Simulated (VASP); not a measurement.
# PtBr (Fm-3m) in VASP: further runs, part 2 of 2

VASP 6.6.1. Earlier steps stand in the parts before.

## Step 4: Single point, PBE

This run uses another cell than the first one, of 20.45 Å³/atom.

INCAR

```
SYSTEM = PtBr
PREC     = Accurate       ! precision mode
ENCUT    = 500            ! plane-wave cutoff, eV
EDIFF    = 1E-6           ! SCF threshold, eV
ISMEAR   = 0              ! smearing method
SIGMA    = 0.1            ! smearing width, eV
LREAL    = .False.        ! projectors in reciprocal space
LASPH    = .True.         ! aspherical terms in the spheres
NELM     = 120            ! most SCF steps
ALGO     = Normal         ! electronic algorithm
ISIF     = 2              ! what is computed and relaxed
LWAVE    = .False.        ! write WAVECAR
LCHARG   = .False.        ! write CHGCAR
GGA      = PE             ! functional
NBANDS   = 16             ! bands
GGA_COMPAT= .False.
```

KPOINTS

```
regular mesh
0
Gamma
  6 6 6
  0 0 0
```

POSCAR

```
PtBr
1.0
    0.0000000000      2.7347015872      2.7347015872
    2.7347015872      0.0000000000      2.7347015872
    2.7347015872      2.7347015872      0.0000000000
Pt Br
1 1
Direct
    0.0000000000      0.0000000000      0.0000000000
    0.5000000000      0.5000000000      0.5000000000
```

Potentials or basis: VASP PAW PBE potentials, release 64 (Pt, Br).

Started as:

```sh
> cat potpaw_PBE.64/Pt/POTCAR potpaw_PBE.64/Br/POTCAR > POTCAR
> mpirun -np 1 vasp_std > vasp.out
```

OUTCAR:

```text
SYSTEM = PtBr
   PREC = Accurate
   ENCUT = 500
   EDIFF = 1E-6
   ISMEAR = 0
   LREAL = .False.
   LASPH = .True.
   NELM = 120
   ISIF = 2
   GGA = PE

 ion  position               nearest neighbor table
   1  0.000  0.000  0.000-   2 2.73   2 2.73   2 2.73   2 2.73   2 2.73   2 2.73
   2  0.500  0.500  0.500-   1 2.73   1 2.73   1 2.73   1 2.73   1 2.73   1 2.73

  LATTYP: Found a face centered cubic cell.
 ALAT       =     5.4694031744

  Lattice vectors:

 A1 = (   0.0000000000,   2.7347015872,   2.7347015872)
 A2 = (   2.7347015872,   0.0000000000,   2.7347015872)
 A3 = (   2.7347015872,   2.7347015872,   0.0000000000)

Analysis of symmetry for initial positions (statically):
=====================================================================
 Subroutine PRICEL returns:
 Original cell was already a primitive cell.

 Routine SETGRP: Setting up the symmetry group for a
 face centered cubic supercell.

 Subroutine GETGRP returns: Found 48 space group operations
 (whereof 48 operations were pure point group operations)
 out of a pool of 48 trial point group operations.

The static configuration has the point symmetry O_h .

Analysis of symmetry for dynamics (positions and initial velocities):
[... 152 lines left out ...]
 val. band max:        6.6378043109   @ k =   0.5000   0.3333   0.1667
 cond. band min:       6.6937482235   @ k =   0.5000   0.1667   0.0000
 fundamental gap:      0.0559439126
 Fermi energy:         6.6429030245

 k-point     1 :       0.0000    0.0000    0.0000
  band No.  band energies     occupation
      1     -10.8516      2.00000
      2       2.9205      2.00000
      3       2.9205      2.00000
      4       2.9205      2.00000
      5       3.9553      2.00000
      6       3.9553      2.00000
[... 281 lines left out ...]
      3       0.6527      2.00000
      4       1.0786      2.00000
      5       4.1917      2.00000
      6       4.8799      2.00000
[... 8 lines left out ...]
     15      19.9485      0.00000
     16      20.6411      0.00000

------------------------ aborting loop because EDIFF is reached ----------------------------------------

  FORCE on cell =-STRESS in cart. coord.  units (eV):
  Direction    XX          YY          ZZ          XY          YZ          ZX
  --------------------------------------------------------------------------------------
  -------------------------------------------------------------------------------------
  Total       -0.0250883     -0.0250883     -0.0250883      0.0000000      0.0000000      0.0000000
  in kB       -0.9827038     -0.9827038     -0.9827038      0.0000000      0.0000000      0.0000000
  external PRESSURE =      -0.9827038 kB  Pullay stress =       0.0000000 kB

 VOLUME and BASIS-vectors are now :
 -----------------------------------------------------------------------------
  energy-cutoff  :      500.00
  volume of cell :       40.90
      direct lattice vectors                 reciprocal lattice vectors
     0.000000000  2.734701587  2.734701587    -0.182835305  0.182835305  0.182835305
     2.734701587  0.000000000  2.734701587     0.182835305 -0.182835305  0.182835305
     2.734701587  2.734701587  0.000000000     0.182835305  0.182835305 -0.182835305

 POSITION                                       TOTAL-FORCE (eV/Angst)
 -----------------------------------------------------------------------------------
      0.00000      0.00000      0.00000         0.000000      0.000000      0.000000
      2.73470      2.73470      2.73470         0.000000      0.000000     -0.000000
 -----------------------------------------------------------------------------------
    total drift:                                0.000000      0.000000      0.000000

  FREE ENERGIE OF THE ION-ELECTRON SYSTEM (eV)
  ---------------------------------------------------
  free  energy   TOTEN  =        -6.5534637585 eV

  energy  without entropy=       -6.5364104237  energy(sigma->0) =       -6.54493709
```

OSZICAR:

```text
N       E                     dE             d eps       ncg     rms          rms(c)
DAV:   1     0.861426579712E+02    0.86143E+02   -0.72501E+03   520   0.881E+02
DAV:   2    -0.369789368552E+01   -0.89841E+02   -0.82068E+02   632   0.195E+02
DAV:   3    -0.657426314385E+01   -0.28764E+01   -0.28592E+01   632   0.358E+01
DAV:   4    -0.659019523591E+01   -0.15932E-01   -0.15930E-01   664   0.299E+00
DAV:   5    -0.659037789314E+01   -0.18266E-03   -0.18266E-03   632   0.319E-01    0.137E+01
DAV:   6    -0.655480564470E+01    0.35572E-01   -0.32316E-02   624   0.120E+00    0.833E+00
DAV:   7    -0.655495124091E+01   -0.14560E-03   -0.34298E-02   616   0.126E+00    0.548E-01
DAV:   8    -0.655346750357E+01    0.14837E-02   -0.47629E-03   568   0.437E-01    0.125E-01
DAV:   9    -0.655346006991E+01    0.74337E-05   -0.18383E-04   616   0.100E-01    0.177E-02
DAV:  10    -0.655346165582E+01   -0.15859E-05   -0.71779E-06   632   0.208E-02    0.182E-02
DAV:  11    -0.655346378128E+01   -0.21255E-05   -0.21896E-06   576   0.108E-02    0.645E-03
DAV:  12    -0.655346375854E+01    0.22747E-07   -0.67244E-08   312   0.218E-03
   1 F= -.65534638E+01 E0= -.65449371E+01  d E =-.170533E-01
```

stdout:

```text
POSCAR found type information on POSCAR PtBr
 POSCAR found :  2 types and       2 ions
 scaLAPACK will be used
 LDA part: xc-table for (Slater+PW92), standard interpolation
 POSCAR, INCAR and KPOINTS ok, starting setup
 FFT: planning ... GRIDC
 FFT: planning ... GRID_SOFT
 FFT: planning ... GRID
 WAVECAR not read
 entering main loop
```

It took 10 s on 1 thread of Intel Xeon (Emerald Rapids), shared host; peak memory 0.16 GiB.

Results:

| Quantity | Value |
| --- | --- |
| Free energy | -6.5535 eV |
| Pressure | -0.1 GPa |
| Band gap on the k mesh | zero (an odd number of electrons rules out a gap without spin polarisation) |

Levels at points of the mesh, in eV from the Fermi level:
```tsv
k point	band 6	band 7	band 8	band 9	band 10	band 11	band 12	band 13
(0.00, 0.00, 0.00)	-2.69	-2.67	-2.67	-2.67	-0.99	9.76	10.42	10.42
(0.50, 0.00, 0.00)	-1.81	-1.56	1.04	1.04	2.47	5.72	5.74	5.74
(0.50, 0.50, 0.00)	-2.27	-1.51	-1.51	-1.37	-0.64	7.81	8.68	11.14
```

Caveat: spin-orbit coupling is left out, which moves the levels of the heavy elements; an odd number of electrons without spin polarisation forces a metal; a magnetic or distorted state may lie lower.

## Step 5: Summary

```tsv
spin	cell	gap on the mesh (eV)	pressure (GPa)
off	a = 4.230 Å, angles 60.0°, 2 atoms	none	-11.2
collinear	a = 3.867 Å, angles 60.0°, 2 atoms	none	-0.1
off	a = 3.867 Å, angles 60.0°, 2 atoms	none	-0.1
```

Alike in all rows: task single point; level PBE; potentials or basis VASP PAW PBE potentials, release 64 (Pt, Br); k mesh 6 × 6 × 6; cutoff (eV) 500; smearing gaussian 0.1 eV.

Caveats: spin-orbit coupling is left out, which moves the levels of the heavy elements; an odd number of electrons without spin polarisation forces a metal (at least some runs); a magnetic or distorted state may lie lower (at least some runs); the cell stands under tension (at least some runs).

Absolute energies hang on the potentials; compare differences alone.

The gap in the log of VASP goes by the Fermi energy; the results here count the filled bands.